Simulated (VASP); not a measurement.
# BN (P6_3/mmc) in VASP: a series of runs

Runs on BN. Level: r2SCAN. Tasks: single point.

Everything below comes from runs of VASP 6.6.1. Logs are shortened: lines on timing, memory, paths and dates and some standing lists are left out, and cuts for length are marked.

### Step 1. The cell of the first run

Symmetry: P6_3/mmc, No. 194, hexagonal system. Conventional cell: a = 2.476 Å, b = 2.476 Å, c = 6.913 Å, α = 90.00°, β = 90.00°, γ = 120.00°. B (site symmetry -6m2) has 3 N at 1.43 Å within 1.9 Å. N (site symmetry -6m2) has 3 B at 1.43 Å within 1.9 Å.

### Step 2. Single point, r2SCAN (in-plane strain -0.01)

POSCAR reads:

```
BN
1.0
    2.4759307732      0.0000000000      0.0000000000
   -1.2379653866      2.1442189476      0.0000000000
    0.0000000000      0.0000000000      6.9133520792
B N
2 2
Direct
    0.3333333333      0.6666666667      0.2500000000
    0.6666666667      0.3333333333      0.7500000000
    0.3333333333      0.6666666667      0.7500000000
    0.6666666667      0.3333333333      0.2500000000
```

INCAR.step1 reads:

```
SYSTEM = BN
  PREC = Accurate
  ENCUT = 660
  ISMEAR = 0
  SIGMA = 0.01
  LREAL = .FALSE.
  LASPH = .TRUE.
  NELM = 120
  NBANDS = 16
  GGA = PE
  ALGO = Normal
  EDIFF = 1E-5
  LWAVE = .TRUE.
  LCHARG = .FALSE.
  GGA_COMPAT = .FALSE.
```

INCAR.step2 reads:

```
SYSTEM = BN
  PREC = Accurate
  ENCUT = 660
  EDIFF = 1E-6
  ISMEAR = 0
  SIGMA = 0.01
  LREAL = .FALSE.
  LASPH = .TRUE.
  NELM = 120
  ALGO = Normal
  ISIF = 2
  LWAVE = .FALSE.
  LCHARG = .TRUE.
  METAGGA = R2SCAN
  LMIXTAU = .TRUE.
  LELF = .TRUE.
  LVHAR = .TRUE.
  NBANDS = 16
  ISTART = 1
  GGA_COMPAT = .FALSE.
```

KPOINTS reads:

```
Automatic mesh
0
G
  10 10 4
  0 0 0
```

Potentials or basis: VASP PAW PBE potentials, release 64 (B, N).

Run with:

```
$ cat potpaw_PBE.64/B/POTCAR potpaw_PBE.64/N/POTCAR > POTCAR
$ cp INCAR.step1 INCAR
$ mpirun -np 1 vasp_std > vasp.out
$ cp INCAR.step2 INCAR
$ mpirun -np 1 vasp_std > vasp.out
```

OUTCAR:

```text
SYSTEM = BN
   PREC = Accurate
   ENCUT = 660
   EDIFF = 1E-6
   ISMEAR = 0
   LREAL = .FALSE.
   LASPH = .TRUE.
   NELM = 120
   ISIF = 2
   METAGGA = R2SCAN
   ISTART = 1

 ion  position               nearest neighbor table
   1  0.333  0.667  0.250-   4 1.43   4 1.43   4 1.43
   2  0.667  0.333  0.750-   3 1.43   3 1.43   3 1.43
   3  0.333  0.667  0.750-   2 1.43   2 1.43   2 1.43
   4  0.667  0.333  0.250-   1 1.43   1 1.43   1 1.43

  LATTYP: Found a hexagonal cell.
 ALAT       =     2.4759307732
 C/A-ratio  =     2.7922234959

  Lattice vectors:

 A1 = (   2.4759307732,   0.0000000000,   0.0000000000)
 A2 = (  -1.2379653866,   2.1442189476,   0.0000000000)
 A3 = (   0.0000000000,   0.0000000000,   6.9133520792)

Analysis of symmetry for initial positions (statically):
=====================================================================
 Subroutine PRICEL returns:
 Original cell was already a primitive cell.

 Routine SETGRP: Setting up the symmetry group for a
 hexagonal supercell.

 Subroutine GETGRP returns: Found 24 space group operations
 (whereof 12 operations were pure point group operations)
 out of a pool of 24 trial point group operations.

The static configuration has the point symmetry D_3d.
 The point group associated with its full space group is D_6h.

Analysis of symmetry for dynamics (positions and initial velocities):
=====================================================================
 Subroutine PRICEL returns:
 Original cell was already a primitive cell.

 Routine SETGRP: Setting up the symmetry group for a
 hexagonal supercell.

 Subroutine GETGRP returns: Found 24 space group operations
 (whereof 12 operations were pure point group operations)
 out of a pool of 24 trial point group operations.

The dynamic configuration has the point symmetry D_3d.
 The point group associated with its full space group is D_6h.

 Subroutine INISYM returns: Found 24 space group operations
 (whereof 12 operations are pure point group operations),
 and found     1 'primitive' translations

----------------------------------------------------------------------------------------

                                     Primitive cell

  volume of cell :      36.7026

  direct lattice vectors                    reciprocal lattice vectors
     2.475930773  0.000000000  0.000000000     0.403888514  0.233185142  0.000000000
    -1.237965387  2.144218948  0.000000000     0.000000000  0.466370284  0.000000000
     0.000000000  0.000000000  6.913352079     0.000000000  0.000000000  0.144647631

  length of vectors
     2.475930773  2.475930773  6.913352079     0.466370284  0.466370284  0.144647631

  position of ions in fractional coordinates (direct lattice)
     0.333333333  0.666666667  0.250000000
     0.666666667  0.333333333  0.750000000
     0.333333333  0.666666667  0.750000000
     0.666666667  0.333333333  0.250000000

  ion indices of the primitive-cell ions
   primitive index   ion index
                 1           1
                 2           2
                 3           3
                 4           4

----------------------------------------------------------------------------------------

 KPOINTS: Automatic mesh

Automatic generation of k-mesh.
 Grid dimensions read from file:
 generate k-points for:   10   10    4

 Generating k-lattice:

  Cartesian coordinates                     Fractional coordinates (reciprocal lattice)
     0.040388851  0.023318514  0.000000000     0.100000000  0.000000000  0.000000000
     0.000000000  0.046637028  0.000000000     0.000000000  0.100000000  0.000000000
     0.000000000  0.000000000  0.036161908     0.000000000  0.000000000  0.250000000

  Length of vectors
     0.046637028  0.046637028  0.036161908

  Shift w.r.t. Gamma in fractional coordinates (k-lattice)
     0.000000000  0.000000000  0.000000000

 Subroutine IBZKPT returns following result:
 ===========================================

 Found     42 irreducible k-points:

 Following reciprocal coordinates:
            Coordinates               Weight
  0.000000  0.000000  0.000000      1.000000
  0.100000  0.000000  0.000000      6.000000
  0.200000  0.000000  0.000000      6.000000
  0.300000 -0.000000  0.000000      6.000000
  0.400000  0.000000  0.000000      6.000000
  0.500000  0.000000  0.000000      3.000000
[... 16 lines left out ...]
  0.300000  0.100000  0.250000     24.000000
  0.400000  0.100000  0.250000     24.000000
 [... further k-points ...]
   k-points           NKPTS =     42   k-points in BZ     NKDIM =     42   number of bands    NBANDS=     16
   number of dos      NEDOS =    301   number of ions     NIONS =      4
   total plane-waves  NPLWV =  34560
   dimension x,y,z NGX =    24 NGY =   24 NGZ =   60
   dimension x,y,z NGXF=    48 NGYF=   48 NGZF=  120
   ions per type =               2   2
   NGX,Y,Z   is equivalent  to a cutoff of  16.11, 16.11, 14.43 a.u.
   NGXF,Y,Z  is equivalent  to a cutoff of  32.23, 32.23, 28.86 a.u.
 SYSTEM =  BN
   PREC   = accura    normal or accurate (medium, high low for compatibility)
   ISTART =      1    job   : 0-new  1-cont  2-samecut
   ICHARG =      0    charge: 1-file 2-atom 10-const
   ISPIN  =      1    spin polarized calculation?
   LNONCOLLINEAR =      F non collinear calculations
   LSORBIT =      F    spin-orbit coupling
   LASPH  =      T    aspherical Exc in radial PAW
   ENCUT  =  660.0 eV  48.51 Ry    6.96 a.u.   5.19  5.19 14.48*2*pi/ulx,y,z
   NELM   =    120;   NELMIN=  2; NELMDL=  0     # of ELM steps
   EDIFF  = 0.1E-05   stopping-criterion for ELM
   LREAL  =      F    real-space projection
   EDIFFG = 0.1E-04   stopping-criterion for IOM
   NSW    =      0    number of steps for IOM
   IBRION =     -1    ionic relax: 0-MD 1-quasi-New 2-CG
   NFREE  =      0    steps in history (QN), initial steepest desc. (CG)
   ISIF   =      2    stress and relaxation
   ISYM   =      2    0-nonsym 1-usesym 2-fastsym
   POTIM  = 0.5000    time-step for ionic-motion
   TEBEG  =    0.0;   TEEND  =   0.0 temperature during run
   PSTRESS=    0.0 pullay stress
   NELECT =      16.0000    total number of electrons
   NUPDOWN=      -1.0000    fix difference up-down
   EMIN   =  10.00;   EMAX   =-10.00  energy-range for DOS
   EFERMI =   0.00;   METHOD = LEGACY
   ISMEAR =     0;   SIGMA  =   0.01  broadening in eV -4-tet -1-fermi 0-gaus
   EFERMI_NEDOS =   21; number of points for ismear=-14 and -15
   IALGO  =     38    algorithm
   IMIX   =      4    mixing-type and parameters
     AMIX     =   0.40;   BMIX     =  1.00
     AMIX_MAG =   1.60;   BMIX_MAG =  1.00
  volume/ion in A,a.u.               =       9.18        61.92
  Fermi-wavevector in a.u.,A,eV,Ry     =   1.241317  2.345749 20.964783  1.540868
  Thomas-Fermi vector in A             =   2.375720
   LORBIT       =      0    0 simple, 1 ext, 2 COOP (PROOUT), +10 PAW based schemes
   METAGGA = R2SCAN    functional components
   LHFCALC =     F    Hartree Fock is set to
   AEXX    =    0.0000 exact exchange contribution
   IVDW    =     0    specifies the selected vdW correction
   LEPSILON=     F    determine dielectric tensor
   LRPA    =     F    only Hartree local field effects (RPA)
 non-spin polarized calculation
 Gauss-broadening in eV      SIGMA  =   0.01
  energy-cutoff  :      660.00
  volume of cell :       36.70
 maximum number of plane-waves:      1427
 NGX is ok and might be reduce to    24

 number of electron      16.0000001 magnetization

 Free energy of the ion-electron system (eV)
  ---------------------------------------------------
  ext. energy  EPLUGINS =         0.00000000
  ---------------------------------------------------
  free energy    TOTEN  =       -38.57125040 eV

  energy without entropy =      -38.57125040  energy(sigma->0) =      -38.57125040

 E-fermi :   1.8961     XC(G=0): -10.5388

 val. band max:        1.8421460376   @ k =   0.3000   0.3000   0.0000
 cond. band min:       6.8229079313   @ k =   0.5000   0.0000   0.0000
 fundamental gap:      4.9807618936
 Fermi energy:         1.8960862960

 k-point     1 :       0.0000    0.0000    0.0000
  band No.  band energies     occupation
      1     -17.1326      2.00000
      2     -16.9234      2.00000
      3      -4.5483      2.00000
      4      -2.7735      2.00000
      5       0.5188      2.00000
      6       0.5188      2.00000
[... 8 lines left out ...]
     15      15.1756      0.00000
     16      16.5018      0.00000

 k-point     2 :       0.1000    0.0000    0.0000
  band No.  band energies     occupation
      1     -16.9250      2.00000
      2     -16.7205      2.00000
      3      -4.2626      2.00000
      4      -2.5111      2.00000
      5      -0.3211      2.00000
      6      -0.3028      2.00000
[... 8 lines left out ...]
     15      15.7017      0.00000
     16      15.8472      0.00000

 k-point     3 :       0.2000    0.0000    0.0000
  band No.  band energies     occupation
      1     -16.3192      2.00000
      2     -16.1297      2.00000
      3      -3.4217      2.00000
      4      -2.3318      2.00000
      5      -2.3038      2.00000
      6      -1.7473      2.00000
[... 8 lines left out ...]
     15      17.7660      0.00000
     16      17.8546      0.00000

 k-point     4 :       0.3000   -0.0000    0.0000
  band No.  band energies     occupation
      1     -15.3850      2.00000
      2     -15.2230      2.00000
      3      -4.6780      2.00000
      4      -4.6298      2.00000
      5      -2.0929      2.00000
      6      -1.6608      2.00000
[... 8 lines left out ...]
     15      18.7217      0.00000
     16      20.9908      0.00000
[... 324 lines left out ...]
 k-point    22 :       0.2000    0.1000    0.2500
  band No.  band energies     occupation
      1     -15.7182      2.00000
      2     -15.5954      2.00000
      3      -3.6084      2.00000
      4      -3.5870      2.00000
      5      -2.4023      2.00000
      6      -1.7199      2.00000
[... 8 lines left out ...]
     15      18.0480      0.00000
     16      18.4418      0.00000

 k-point    23 :       0.3000    0.1000    0.2500
  band No.  band energies     occupation
      1     -14.7035      2.00000
      2     -14.6067      2.00000
      3      -5.7167      2.00000
      4      -5.6806      2.00000
      5      -2.5713      2.00000
      6      -2.5398      2.00000
[... 8 lines left out ...]
     15      18.9177      0.00000
     16      20.6127      0.00000

 k-point    24 :       0.4000    0.1000    0.2500
  band No.  band energies     occupation
      1     -13.8148      2.00000
      2     -13.7636      2.00000
      3      -7.2094      2.00000
      4      -7.1719      2.00000
      5      -3.0244      2.00000
      6      -2.9909      2.00000
[... 8 lines left out ...]
     15      17.9264      0.00000
     16      20.3445      0.00000

 [... further k-points ...]

------------------------ aborting loop because EDIFF is reached ----------------------------------------

  FORCE on cell =-STRESS in cart. coord.  units (eV):
  Direction    XX          YY          ZZ          XY          YZ          ZX
  --------------------------------------------------------------------------------------
  -------------------------------------------------------------------------------------
  Total        2.7308527      2.7308527     -0.0557160     -0.0000000      0.0000000      0.0000000
  in kB      119.2099617    119.2099617     -2.4321729     -0.0000000      0.0000000      0.0000000
  external PRESSURE =      78.6625835 kB  Pullay stress =       0.0000000 kB

 VOLUME and BASIS-vectors are now :
 -----------------------------------------------------------------------------
  energy-cutoff  :      660.00
  volume of cell :       36.70
      direct lattice vectors                 reciprocal lattice vectors
     2.475930773  0.000000000  0.000000000     0.403888514  0.233185142  0.000000000
    -1.237965387  2.144218948  0.000000000     0.000000000  0.466370284  0.000000000
     0.000000000  0.000000000  6.913352079     0.000000000  0.000000000  0.144647631

 POSITION                                       TOTAL-FORCE (eV/Angst)
 -----------------------------------------------------------------------------------
     -0.00000      1.42948      1.72834        -0.000000      0.000000      0.000000
      1.23797      0.71474      5.18501         0.000000     -0.000000      0.000000
     -0.00000      1.42948      5.18501        -0.000000      0.000000      0.000000
      1.23797      0.71474      1.72834        -0.000000     -0.000000      0.000000
 -----------------------------------------------------------------------------------
    total drift:                               -0.000000      0.000000      0.000000

  FREE ENERGIE OF THE ION-ELECTRON SYSTEM (eV)
  ---------------------------------------------------
  free  energy   TOTEN  =       -38.5712504010 eV

  energy  without entropy=      -38.5712504010  energy(sigma->0) =      -38.57125040
```

Wall time 1.7 min (1 thread of Intel Xeon (Emerald Rapids), shared host); peak memory 0.19 GiB.

What came out:

```
Free energy            : -38.5713 eV
Pressure               : 7.9 GPa
Band gap on the k mesh : 4.98 eV (least direct gap 5.51 eV)
```

Levels at points of the mesh, in eV from the valence-band top:
| k point | band 4 | band 5 | band 6 | band 7 | band 8 | band 9 | band 10 | band 11 | band 12 | band 13 |
| --- | --- | --- | --- | --- | --- | --- | --- | --- | --- | --- |
| (0.00, 0.00, 0.00) | -4.62 | -1.32 | -1.32 | -1.30 | -1.30 | 5.34 | 10.58 | 12.59 | 12.59 | 12.69 |
| (0.50, 0.00, 0.00) | -9.36 | -4.35 | -4.30 | -1.37 | -0.56 | 4.98 | 6.23 | 10.48 | 11.07 | 13.20 |
| (0.00, 0.00, 0.50) | -5.59 | -1.31 | -1.31 | -1.31 | -1.31 | 7.63 | 7.63 | 12.64 | 12.64 | 12.64 |
| (0.50, 0.00, 0.50) | -9.38 | -4.33 | -4.33 | -0.96 | -0.96 | 5.42 | 5.42 | 10.96 | 10.96 | 14.23 |

Caveat: the cell differs from its parent crystal (in-plane strain -0.01); the stress differs along the axes, from -0 to 12 GPa; the PAW data sets were made with another functional, which shifts forces and pressure a little. A k mesh can miss the band edges.

### Step 3. Single point, r2SCAN

This run uses another cell than the first one, of 9.31 Å³/atom.

POSCAR reads:

```
BN
1.0
    2.5009401750      0.0000000000      0.0000000000
   -1.2504700875      2.1658777249      0.0000000000
    0.0000000000      0.0000000000      6.8721193630
B N
2 2
Direct
    0.3333333333      0.6666666667      0.2500000000
    0.6666666667      0.3333333333      0.7500000000
    0.3333333333      0.6666666667      0.7500000000
    0.6666666667      0.3333333333      0.2500000000
```

INCAR.step1 reads:

```
  PREC = Accurate
  ENCUT = 660
  ISMEAR = 0
  SIGMA = 0.01
  LREAL = F
  LASPH = T
  NELM = 120
  NBANDS = 16
  GGA = PE
  ALGO = Normal
  EDIFF = 1E-5
  LWAVE = T
  LCHARG = F
  GGA_COMPAT = F
```

INCAR.step2 reads:

```
  PREC = Accurate
  ENCUT = 660
  EDIFF = 1E-6
  ISMEAR = 0
  SIGMA = 0.01
  LREAL = F
  LASPH = T
  NELM = 120
  ALGO = Normal
  ISIF = 2
  LWAVE = F
  LCHARG = F
  METAGGA = R2SCAN
  LMIXTAU = T
  NBANDS = 16
  ISTART = 1
  GGA_COMPAT = F
```

KPOINTS reads:

```
Automatic mesh
0
Gamma
  10 10 4
```

Potentials or basis: VASP PAW PBE potentials, release 64 (B, N).

Run with:

```
$ cat potpaw_PBE.64/B/POTCAR potpaw_PBE.64/N/POTCAR > POTCAR
$ cp INCAR.step1 INCAR
$ mpirun -np 1 vasp_std > vasp.out
$ cp INCAR.step2 INCAR
$ mpirun -np 1 vasp_std > vasp.out
```

It took 2.4 min on 1 thread of AMD EPYC 7R13 (Zen 3), shared host; peak memory 0.16 GiB.

It converged, with:

| Property | Result |
| --- | --- |
| Free energy | -38.6010 eV |
| Pressure | 0.4 GPa |
| Band gap on the k mesh | 4.91 eV (least direct gap 5.41 eV) |

Stress tensor (GPa, compression positive):
```
 0.69  0.00  0.00
 0.00  0.69  0.00
 0.00  0.00 -0.13
```

Levels at points of the mesh, in eV from the valence-band top:
```tsv
k point	band 5	band 6	band 7	band 8	band 9	band 10	band 11	band 12
(0.00, 0.00, 0.00)	-1.37	-1.37	-1.34	-1.34	5.38	10.59	12.32	12.32
(0.50, 0.00, 0.00)	-4.31	-4.26	-1.37	-0.53	4.91	6.17	10.19	10.71
(0.00, 0.00, 0.50)	-1.35	-1.35	-1.35	-1.35	7.68	7.68	12.37	12.37
(0.50, 0.00, 0.50)	-4.28	-4.28	-0.94	-0.94	5.34	5.34	10.63	10.63
```

Caveat: the PAW data sets were made with another functional, which shifts forces and pressure a little. A k mesh can miss the band edges.
